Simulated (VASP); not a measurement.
# Ga2SeS3 (R3m) in VASP: further runs

Runs on Ga2SeS3. Level: PBE. Tasks: relaxation of cell and atoms, single point.

Program: VASP 6.6.1. These are calculated values, not measurements. Logs are shortened: lines on timing, memory, paths and dates and some standing lists are left out, and cuts for length are marked.

### 1 The cell of the first run

The structure is trigonal, space group R3m (No. 160). Conventional cell: a = 6.300 Å, b = 6.300 Å, c = 11.300 Å, α = 90.00°, β = 90.00°, γ = 120.00°. Within 3.2 Å of Ga (site symmetry 3m) lie 6 S at 2.43 to 2.81 Å and 1 Se at 2.94 Å. Within 3.9 Å of Ga (site symmetry 3m) lie 9 S at 2.63 to 3.59 Å and 4 Ga at 3.64 to 3.84 Å and 3 Se at 3.71 Å. Within 3.0 Å of Se (site symmetry 3m) lie 3 S at 2.22 Å and 1 Ga at 2.94 Å. S (site symmetry m) has 1 Se at 2.22 Å and 3 Ga at 2.43 to 2.81 Å and 2 S at 2.84 Å within 2.9 Å.

### 2 Relaxation of cell and atoms, PBE

File INCAR:

```
SYSTEM = Ga2SeS3
PREC = Accurate
ENCUT = 500
EDIFF = 1E-7
ISMEAR = 0
SIGMA = 0.15
LREAL = .False.
LASPH = .True.
NELM = 120
ALGO = Normal
ISIF = 3
LWAVE = .False.
LCHARG = .False.
GGA = PE
IBRION = 2
NSW = 36
EDIFFG = -0.08
GGA_COMPAT = .False.
NELMIN = 4
```

File KPOINTS:

```
Automatic mesh
0
Gamma
  3 3 3
  0 0 0
```

File POSCAR:

```
Ga2SeS3
1.0
    3.1500000000      1.8186533500      3.7666666700
   -3.1500000000      1.8186533500      3.7666666700
    0.0000000000     -3.6373067000      3.7666666700
Ga Se S
2 1 3
Direct
    0.7400000000      0.7400000000      0.7400000000
    0.4000000000      0.4000000000      0.4000000000
    0.0000000000      0.0000000000      0.0000000000
    0.7320000000      0.7320000000      0.2810000000
    0.7320000000      0.2810000000      0.7320000000
    0.2810000000      0.7320000000      0.7320000000
```

Potentials or basis: VASP PAW PBE potentials, release 64 (Ga_d, Se, S).

The run is started by

```console
$ cat potpaw_PBE.64/Ga_d/POTCAR potpaw_PBE.64/Se/POTCAR potpaw_PBE.64/S/POTCAR > POTCAR
$ mpirun -np 1 vasp_std > vasp.out
```

OUTCAR:

```text
SYSTEM = Ga2SeS3
   PREC = Accurate
   ENCUT = 500
   EDIFF = 1E-7
   ISMEAR = 0
   LREAL = .False.
   LASPH = .True.
   NELM = 120
   ISIF = 3
   GGA = PE
   IBRION = 2
   NSW = 36
   EDIFFG = -0.08
   NELMIN = 4

 ion  position               nearest neighbor table
   1  0.740  0.740  0.740-   5 2.43   6 2.43   4 2.43   5 2.81   6 2.81   4 2.81
   2  0.400  0.400  0.400-   5 2.63   6 2.63   4 2.63
   3  0.000  0.000  0.000-   5 2.22   6 2.22   4 2.22
   4  0.732  0.732  0.281-   3 2.22   1 2.43   2 2.63   1 2.81
   5  0.732  0.281  0.732-   3 2.22   1 2.43   2 2.63   1 2.81
   6  0.281  0.732  0.732-   3 2.22   1 2.43   2 2.63   1 2.81

  LATTYP: Found a trigonal (rhomboedric) cell.
 ALAT       =     5.2361987940
 COS(alpha) =     0.2761995470

  Lattice vectors:

 A1 = (   3.1500000000,   1.8186533500,   3.7666666700)
 A2 = (  -3.1500000000,   1.8186533500,   3.7666666700)
 A3 = (   0.0000000000,  -3.6373067000,   3.7666666700)

Analysis of symmetry for initial positions (statically):
=====================================================================
 Subroutine PRICEL returns:
 Original cell was already a primitive cell.

 Routine SETGRP: Setting up the symmetry group for a
 trigonal (rhombohedral) supercell.

 Subroutine GETGRP returns: Found  6 space group operations
 (whereof  6 operations were pure point group operations)
 out of a pool of 12 trial point group operations.

The static configuration has the point symmetry C_3v.

Analysis of symmetry for dynamics (positions and initial velocities):
=====================================================================
 Subroutine PRICEL returns:
 Original cell was already a primitive cell.

 Routine SETGRP: Setting up the symmetry group for a
 trigonal (rhombohedral) supercell.

 Subroutine GETGRP returns: Found  6 space group operations
 (whereof  6 operations were pure point group operations)
 out of a pool of 12 trial point group operations.

The dynamic configuration has the point symmetry C_3v.

 Subroutine INISYM returns: Found  6 space group operations
 (whereof  6 operations are pure point group operations),
 and found     1 'primitive' translations

----------------------------------------------------------------------------------------

                                     Primitive cell

  volume of cell :     129.4699

  direct lattice vectors                    reciprocal lattice vectors
     3.150000000  1.818653350  3.766666670     0.158730159  0.091642900  0.088495575
    -3.150000000  1.818653350  3.766666670    -0.158730159  0.091642900  0.088495575
     0.000000000 -3.637306700  3.766666670     0.000000000 -0.183285800  0.088495575

  length of vectors
     5.236198794  5.236198794  5.236198796     0.203531696  0.203531696  0.203531696

  position of ions in fractional coordinates (direct lattice)
     0.740000000  0.740000000  0.740000000
     0.400000000  0.400000000  0.400000000
     0.000000000  0.000000000  0.000000000
     0.732000000  0.732000000  0.281000000
     0.732000000  0.281000000  0.732000000
     0.281000000  0.732000000  0.732000000

  ion indices of the primitive-cell ions
   primitive index   ion index
                 1           1
                 2           2
                 3           3
                 4           4
                 5           5
                 6           6

----------------------------------------------------------------------------------------

 KPOINTS: Automatic mesh

Automatic generation of k-mesh.
 Grid dimensions read from file:
 generate k-points for:    3    3    3

 Generating k-lattice:

  Cartesian coordinates                     Fractional coordinates (reciprocal lattice)
     0.052910053  0.030547633  0.029498525     0.333333333  0.000000000 -0.000000000
    -0.052910053  0.030547633  0.029498525     0.000000000  0.333333333 -0.000000000
     0.000000000 -0.061095267  0.029498525    -0.000000000 -0.000000000  0.333333333

  Length of vectors
     0.067843899  0.067843899  0.067843899

  Shift w.r.t. Gamma in fractional coordinates (k-lattice)
     0.000000000  0.000000000  0.000000000

 Subroutine IBZKPT returns following result:
 ===========================================

 Found      6 irreducible k-points:

 Following reciprocal coordinates:
            Coordinates               Weight
  0.000000  0.000000  0.000000      1.000000
  0.333333  0.000000 -0.000000      6.000000
  0.333333  0.333333 -0.000000      6.000000
 -0.333333  0.333333  0.000000      6.000000
  0.333333  0.333333  0.333333      2.000000
 -0.333333  0.333333  0.333333      6.000000
   k-points           NKPTS =      6   k-points in BZ     NKDIM =      6   number of bands    NBANDS=     30
   number of dos      NEDOS =    301   number of ions     NIONS =      6
   total plane-waves  NPLWV =  64000
   dimension x,y,z NGX =    40 NGY =   40 NGZ =   40
   dimension x,y,z NGXF=    80 NGYF=   80 NGZF=   80
   ions per type =               2   1   3
   NGX,Y,Z   is equivalent  to a cutoff of  12.70, 12.70, 12.70 a.u.
   NGXF,Y,Z  is equivalent  to a cutoff of  25.40, 25.40, 25.40 a.u.
 SYSTEM =  Ga2SeS3
   PREC   = accura    normal or accurate (medium, high low for compatibility)
   ISTART =      0    job   : 0-new  1-cont  2-samecut
   ICHARG =      2    charge: 1-file 2-atom 10-const
   ISPIN  =      1    spin polarized calculation?
   LNONCOLLINEAR =      F non collinear calculations
   LSORBIT =      F    spin-orbit coupling
   LASPH  =      T    aspherical Exc in radial PAW
   ENCUT  =  500.0 eV  36.75 Ry    6.06 a.u.   9.55  9.55  9.55*2*pi/ulx,y,z
   NELM   =    120;   NELMIN=  4; NELMDL= -5     # of ELM steps
   EDIFF  = 0.1E-06   stopping-criterion for ELM
   LREAL  =      F    real-space projection
   EDIFFG = -.8E-01   stopping-criterion for IOM
   NSW    =     36    number of steps for IOM
   IBRION =      2    ionic relax: 0-MD 1-quasi-New 2-CG
   NFREE  =      1    steps in history (QN), initial steepest desc. (CG)
   ISIF   =      3    stress and relaxation
   ISYM   =      2    0-nonsym 1-usesym 2-fastsym
   POTIM  = 0.5000    time-step for ionic-motion
   TEBEG  =    0.0;   TEEND  =   0.0 temperature during run
   PSTRESS=    0.0 pullay stress
   NELECT =      50.0000    total number of electrons
   NUPDOWN=      -1.0000    fix difference up-down
   EMIN   =  10.00;   EMAX   =-10.00  energy-range for DOS
   EFERMI =   0.00;   METHOD = LEGACY
   ISMEAR =     0;   SIGMA  =   0.15  broadening in eV -4-tet -1-fermi 0-gaus
   EFERMI_NEDOS =   21; number of points for ismear=-14 and -15
   IALGO  =     38    algorithm
   IMIX   =      4    mixing-type and parameters
     AMIX     =   0.40;   BMIX     =  1.00
     AMIX_MAG =   1.60;   BMIX_MAG =  1.00
  volume/ion in A,a.u.               =      21.58       145.62
  Fermi-wavevector in a.u.,A,eV,Ry     =   1.192180  2.252894 19.337870  1.421293
  Thomas-Fermi vector in A             =   2.328224
   LORBIT       =      0    0 simple, 1 ext, 2 COOP (PROOUT), +10 PAW based schemes
   GGA     = PE    functional components
   LHFCALC =     F    Hartree Fock is set to
   AEXX    =    0.0000 exact exchange contribution
   IVDW    =     0    specifies the selected vdW correction
   LEPSILON=     F    determine dielectric tensor
   LRPA    =     F    only Hartree local field effects (RPA)
 conjugate gradient relaxation of ions
 non-spin polarized calculation
 Gauss-broadening in eV      SIGMA  =   0.15
  energy-cutoff  :      500.00
  volume of cell :      129.47
 maximum number of plane-waves:      3309
 NGX is ok and might be reduce to    40

--------------------------------------- Ionic step        1  -------------------------------------------

 number of electron      49.9999983 magnetization

 Free energy of the ion-electron system (eV)
  ---------------------------------------------------
  ext. energy  EPLUGINS =         0.00000000
  ---------------------------------------------------
  free energy    TOTEN  =       -20.05328299 eV

  energy without entropy =      -20.01438400  energy(sigma->0) =      -20.03383350

------------------------ aborting loop because EDIFF is reached ----------------------------------------

  FORCE on cell =-STRESS in cart. coord.  units (eV):
  Direction    XX          YY          ZZ          XY          YZ          ZX
  --------------------------------------------------------------------------------------
  -------------------------------------------------------------------------------------
  Total        7.8840011      7.8840011      6.0035688      0.0000000     -0.0000000      0.0000000
  in kB       97.5637170     97.5637172     74.2935570      0.0000000     -0.0000000      0.0000000
  external PRESSURE =      89.8069971 kB  Pullay stress =       0.0000000 kB
[... 101 lines left out ...]
  FREE ENERGIE OF THE ION-ELECTRON SYSTEM (eV)
  ---------------------------------------------------
  free  energy   TOTEN  =       -20.6624887960 eV

  energy  without entropy=      -20.6181545275  energy(sigma->0) =      -20.64032166

[... ionic steps 4 to 7 ...]

--------------------------------------- Ionic step        8  -------------------------------------------

 number of electron      49.9999988 magnetization

------------------------ aborting loop because EDIFF is reached ----------------------------------------

  FORCE on cell =-STRESS in cart. coord.  units (eV):
  Direction    XX          YY          ZZ          XY          YZ          ZX
  --------------------------------------------------------------------------------------
  -------------------------------------------------------------------------------------
  Total       -0.0667675     -0.0667675     -0.3273129      0.0000000      0.0000000      0.0000000
  in kB       -0.6819872     -0.6819872     -3.3432933      0.0000000      0.0000000      0.0000000
  external PRESSURE =      -1.5690892 kB  Pullay stress =       0.0000000 kB
[... 65 lines left out ...]
  energy  without entropy=      -20.8132338330  energy(sigma->0) =      -20.83391688

--------------------------------------- Ionic step       10  -------------------------------------------

 number of electron      50.0000001 magnetization

 Free energy of the ion-electron system (eV)
  ---------------------------------------------------
  ext. energy  EPLUGINS =         0.00000000
  ---------------------------------------------------
  free energy    TOTEN  =       -20.85754586 eV

  energy without entropy =      -20.81791295  energy(sigma->0) =      -20.83772941

 E-fermi :   3.1046     XC(G=0):  -8.6425

 val. band max:        2.6780171244   @ k =   0.3333   0.3333  -0.0000
 cond. band min:       3.1076298139   @ k =  -0.3333   0.3333   0.3333
 fundamental gap:      0.4296126895
 Fermi energy:         3.1046256133

 k-point     1 :       0.0000    0.0000    0.0000
  band No.  band energies     occupation
      1     -13.5645      2.00000
      2     -12.2856      2.00000
      3     -12.2856      2.00000
      4     -12.2751      2.00000
      5     -12.2751      2.00000
      6     -12.2660      2.00000
[... 220 lines left out ...]
  FREE ENERGIE OF THE ION-ELECTRON SYSTEM (eV)
  ---------------------------------------------------
  free  energy   TOTEN  =       -20.8575458572 eV

  energy  without entropy=      -20.8179129542  energy(sigma->0) =      -20.83772941

 reached required accuracy - stopping structural energy minimisation
```

Run time: 3.9 min. Hardware: 1 thread of Intel Xeon (Emerald Rapids), shared host; peak memory 0.25 GiB.

Results:

```
Free energy                           : -20.8575 eV
Relaxed volume                        : 26.39 Å³/atom
Relaxed cell                          : a = 5.525 Å, b = 5.525 Å, c = 5.525 Å, α = 77.61°, β = 77.61°, γ = 77.61°
Space group after relaxing (to 0.1 Å) : R3m (No. 160)
Energy gained by relaxing             : 134.0 meV/atom
Ionic steps                           : 10
Pressure after relaxing               : 0.0 GPa
Largest force after relaxing          : 0.068 eV/Å
Band gap on the k mesh                : zero (bands 25 and 26 overlap by 1.01 eV)
```

Forces on the atoms (eV/Å):
```
Ga   0.000  0.000 -0.053
Ga   0.000  0.000  0.054
Se   0.000  0.000  0.037
S    0.000 -0.067 -0.013
S   -0.058  0.033 -0.013
S    0.058  0.033 -0.013
```

The path:
| step | energy change (eV) | largest force (eV/Å) | pressure (GPa) | volume (Å³) |
| --- | --- | --- | --- | --- |
| 1 | 0.0000 | 1.9890 | 8.98 | 129.47 |
| 2 | -0.5790 | 1.0375 | -1.70 | 153.47 |
| 3 | -0.6092 | 0.8576 | -0.21 | 148.43 |
| 4 | -0.7211 | 0.4967 | 0.08 | 150.00 |
| 5 | -0.7802 | 0.3357 | 0.88 | 152.13 |
| 6 | -0.7808 | 0.3949 | 0.99 | 152.36 |
| 7 | -0.7978 | 0.1285 | -0.30 | 157.43 |
| 8 | -0.7981 | 0.1324 | -0.16 | 156.86 |
| 9 | -0.8013 | 0.1061 | -0.10 | 157.34 |
| 10 | -0.8043 | 0.0677 | 0.04 | 158.35 |

Final structure:
```yaml
crystal:
  lattice:
    - [3.46240, 1.99902, 3.81308]
    - [-3.46240, 1.99902, 3.81308]
    - [0.00000, -3.99804, 3.81308]
  atoms:
    - { symbol: Ga, position: [0.73567, 0.73567, 0.73567] }
    - { symbol: Ga, position: [0.39743, 0.39743, 0.39743] }
    - { symbol: Se, position: [0.00458, 0.00458, 0.00458] }
    - { symbol: S, position: [0.74753, 0.74753, 0.25225] }
    - { symbol: S, position: [0.74754, 0.25225, 0.74753] }
    - { symbol: S, position: [0.25225, 0.74754, 0.74753] }
```

Levels at points of the mesh, in eV from the Fermi level:
```
           k point  band 22  band 23  band 24  band 25  band 26  band 27  band 28  band 29
(0.00, 0.00, 0.00)    -2.03    -1.88    -1.88    -1.20    -1.01     0.21     0.21     3.54
```

Caveat: the k points lie up to 0.39 Å⁻¹ apart in the final cell, too coarse for converged energies and pressures of a metal; the volume moved by over 15 % at a fixed basis, so the end points are rough; the relaxation stopped at a loose force limit of 0.08 eV/Å, so its end isn't a converged minimum.

### 3 Single point, PBE

This run uses another cell than the first one, of 27.05 Å³/atom.

File INCAR:

```
SYSTEM = Ga2SeS3
  ALGO = Normal
  EDIFF = 1E-6
  ENCUT = 500
  GGA = PE
  GGA_COMPAT = .FALSE.
  ISIF = 2
  ISMEAR = 0
  LASPH = .TRUE.
  LCHARG = .TRUE.
  LELF = .TRUE.
  LREAL = .FALSE.
  LVHAR = .TRUE.
  LWAVE = .FALSE.
  NBANDS = 34
  NELM = 120
  PREC = Accurate
  SIGMA = 0.15
```

File KPOINTS:

```
k-points
0
G
  3 3 3
  0 0 0
```

File POSCAR:

```
Ga2SeS3
1.0
    3.5028385296      2.0223647680      3.8179747764
   -3.5028385296      2.0223647680      3.8179747764
    0.0000000000     -4.0447295360      3.8179747764
Ga Se S
2 1 3
Direct
    0.7346767323      0.7346767323      0.7346767323
    0.4218401469      0.4218401469      0.4218401469
    0.0010632014      0.0010632014      0.0010632014
    0.7430897057      0.7430897057      0.2412405080
    0.7430897057      0.2412405080      0.7430897057
    0.2412405080      0.7430897057      0.7430897057
```

Potentials or basis: VASP PAW PBE potentials, release 64 (Ga_d, Se, S).

The run is started by

```console
$ cat potpaw_PBE.64/Ga_d/POTCAR potpaw_PBE.64/Se/POTCAR potpaw_PBE.64/S/POTCAR > POTCAR
$ mpirun -np 1 vasp_std > vasp.out
```

OUTCAR:

```text
SYSTEM = Ga2SeS3
   EDIFF = 1E-6
   ENCUT = 500
   GGA = PE
   ISIF = 2
   ISMEAR = 0
   LASPH = .TRUE.
   LREAL = .FALSE.
   NELM = 120
   PREC = Accurate

 ion  position               nearest neighbor table
   1  0.735  0.735  0.735-   5 2.73   6 2.73   4 2.73   5 2.84   6 2.84   4 2.84
   2  0.422  0.422  0.422-   5 2.69   6 2.69   4 2.69
   3  0.001  0.001  0.001-   5 2.27   6 2.27   4 2.27
   4  0.743  0.743  0.241-   3 2.27   2 2.69   1 2.73   1 2.84
   5  0.743  0.241  0.743-   3 2.27   2 2.69   1 2.73   1 2.84
   6  0.241  0.743  0.743-   3 2.27   2 2.69   1 2.73   1 2.84

  LATTYP: Found a trigonal (rhomboedric) cell.
[... 408 lines left out ...]
  Total        0.0633174      0.0633174      0.1558763     -0.0000000      0.0000000      0.0000000
  in kB        0.6251288      0.6251288      1.5389576     -0.0000000      0.0000000      0.0000000
  external PRESSURE =       0.9297384 kB  Pullay stress =       0.0000000 kB

 VOLUME and BASIS-vectors are now :
 -----------------------------------------------------------------------------
  energy-cutoff  :      500.00
  volume of cell :      162.28
      direct lattice vectors                 reciprocal lattice vectors
     3.502838530  2.022364768  3.817974776     0.142741378  0.082411773  0.087306322
    -3.502838530  2.022364768  3.817974776    -0.142741378  0.082411773  0.087306322
     0.000000000 -4.044729536  3.817974776     0.000000000 -0.164823546  0.087306322

 POSITION                                       TOTAL-FORCE (eV/Angst)
 -----------------------------------------------------------------------------------
      0.00000      0.00000      8.41493         0.000000     -0.000000     -0.067015
      0.00000      0.00000      4.83173         0.000000      0.000000      0.003563
      0.00000      0.00000      0.01218         0.000000     -0.000000     -0.060936
      0.00000      2.02984      6.59525         0.000000      0.029872      0.041463
      1.75790     -1.01492      6.59525         0.025870     -0.014936      0.041463
     -1.75790     -1.01492      6.59525        -0.025870     -0.014936      0.041463
 -----------------------------------------------------------------------------------
    total drift:                                0.000000      0.000002      0.000718

  FREE ENERGIE OF THE ION-ELECTRON SYSTEM (eV)
  ---------------------------------------------------
  free  energy   TOTEN  =       -20.8883592320 eV

  energy  without entropy=      -20.8699231143  energy(sigma->0) =      -20.87914117
```

It took 41 s on 1 thread of Intel Xeon 8481C, shared host; peak memory 0.26 GiB.

What came out:

```
Free energy            : -20.8884 eV
Pressure               : 0.1 GPa
Largest force          : 0.067 eV/Å
Band gap on the k mesh : zero (bands 25 and 26 overlap by 0.76 eV)
```

Forces in eV/Å, atoms in the order of the input:
```
Ga   0.000  0.000 -0.067
Ga   0.000  0.000  0.004
Se   0.000  0.000 -0.061
S    0.000  0.030  0.041
S    0.026 -0.015  0.041
S   -0.026 -0.015  0.041
```

Stress tensor (GPa, compression positive):
```
0.06 0.00 0.00
0.00 0.06 0.00
0.00 0.00 0.15
```

Caveat: the k points lie up to 0.39 Å⁻¹ apart, too coarse for converged energies and pressures of a metal.

The gap in the log of VASP goes by the Fermi energy; the results here count the filled bands.